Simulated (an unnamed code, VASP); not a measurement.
## One calculation of Si, two programs

File INCAR:

```
SYSTEM = Si
PREC = Accurate ; ENCUT = 520
EDIFF = 1E-6 ; ISMEAR = 0
SIGMA = 0.03 ; LREAL = .False.
LASPH = .True. ; NELM = 80
ALGO = Normal ; ISIF = 2
LWAVE = .False. ; LCHARG = .False.
NBANDS = 16
```

Contents of KPOINTS:

```
Automatic mesh
0
Gamma
  12 12 6
  0 0 0
```

POSCAR

```
Si
1.0
    3.7522730523      0.0000000000      0.0000000000
   -1.8761365262      3.2495637852      0.0000000000
    0.0000000000      0.0000000000      6.4554105591
Si
4
Direct
    0.3333333333      0.6666666667      0.0773474439
    0.6666666667      0.3333333333      0.5773474439
    0.3333333333      0.6666666667      0.4226525561
    0.6666666667      0.3333333333      0.9226525561
```

Input for the unnamed code:

```yaml
crystal:
  lattice:
    - [3.7522730523, 0.0, 0.0]
    - [-1.8761365262, 3.2495637852, 0.0]
    - [0.0, 0.0, 6.4554105591]
  atoms:
    - { symbol: Si, position: [0.3333333333, 0.6666666667, 0.0773474439] }
    - { symbol: Si, position: [0.6666666667, 0.3333333333, 0.5773474439] }
    - { symbol: Si, position: [0.3333333333, 0.6666666667, 0.4226525561] }
    - { symbol: Si, position: [0.6666666667, 0.3333333333, 0.9226525561] }
basis:
  ecutwfc: 420
kpoints:
  mp_grid: { grid: [12, 12, 6] }
hamiltonian:
  xc: lda
  pseudopotentials: { kind: paw, paw: { folder: soft_1 } }
scf:
  occupations: { method: gaussian, width: 0.03 }
output:
  forces: true
  stress: true
  eigenvalues: true
```

Alike in both runs: task single point; functional LDA; k mesh 12 × 12 × 6; occupations gaussian, width 0.03 eV; no spin polarisation.

|  | VASP | unnamed code |
| --- | --- | --- |
| version | VASP 6.6.1 | unnamed code |
| potentials or method | VASP PAW LDA potentials, release 64 (Si) | scalar-relativistic, plane waves, PAW |
| plane-wave cutoff (eV) | 520 | 420 |
| valence electrons in the cell | 16 | 16 |

|  | VASP | unnamed code | unnamed code less VASP |
| --- | --- | --- | --- |
| gap on the k mesh at the Fermi level (eV) | none | none | - |
| pressure (GPa) | -0.2 | -0.3 | -0.04 |
| traceless stress, the component that is largest in VASP (GPa) | 2.66 | 2.70 | +0.038 |
| rms of the force components (eV/Å) | 1.339 | 1.343 | +0.0037 |

The unnamed code warns that its potentials were made for another functional, while VASP's fit it. LDA's correlation is that of Perdew and Zunger in VASP and of Perdew and Wang (1992) in the unnamed code. Atom by atom the forces differ by 0.004 eV/Å (rms over components). A gap of «none» marks a metal or a gap that the smearing closes.

Cost of the runs:

|  | unnamed code | VASP |
| --- | --- | --- |
| wall time | 4 s | not given |
| run on | 2 threads | 1 core |
| processor | Arm Neoverse N1 | AMD EPYC 9R45 (Zen 5) |
| launch command | `dft run input.yaml --threads 2 --pin off --max-ram 4096MiB --backend cpu --events-out ev --progress --plain --runs-dir out` | `mpirun -np 1 vasp_std > vasp.out` |

Each run was timed once on a host shared with other jobs, which can slow it. A time includes anything else that the run computed. The unnamed code was a development build.
